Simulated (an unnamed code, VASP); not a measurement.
One calculation of BP, two programs

```
B P
1.0
     3.14860    0.00000    0.00000
    -1.57430    2.72677    0.00000
     0.00000    0.00000   17.50000
B P
1 1
Direct
  0.33333 0.66667 0.25714
  0.66667 0.33333 0.25714
```

Alike in both runs: task single point; functional PBE; dispersion D3(BJ); k mesh 9 × 9 × 1; occupations gaussian, width 0.05 eV; no spin polarisation.

```csv
,VASP,unnamed code
version,VASP 6.6.1,unnamed code
potentials or method,"VASP PAW PBE potentials, release 64 (B, P), cutoff 420 eV","scalar-relativistic, plane waves, PAW"
valence electrons in the cell,8,8
```

The unnamed code gave:

```
gap on the k mesh at the Fermi level (eV) : 0.82
least direct gap on the mesh (eV)         : 0.82
```

Q: What did VASP give for the same quantities?

A: gap on the k mesh at the Fermi level (eV): 0.84; least direct gap on the mesh (eV): 0.84.

How long it took:

|  | VASP | unnamed code |
| --- | --- | --- |
| wall time | not given | 3.1 s |
| run on | 1 core | 1 thread |
| processor | Intel Xeon 8259CL | Arm Neoverse V1 |
| launch command | `mpirun -np 1 vasp_std > vasp.out` | `dft run input.yaml --threads 1 --pin off --max-ram 3072MiB --backend cpu --events-out ev --progress --plain --runs-dir out` |

Each time is that of a single run on a host shared with other jobs, which can slow it. A run may also have computed things that aren't shown. The unnamed code was a development build.
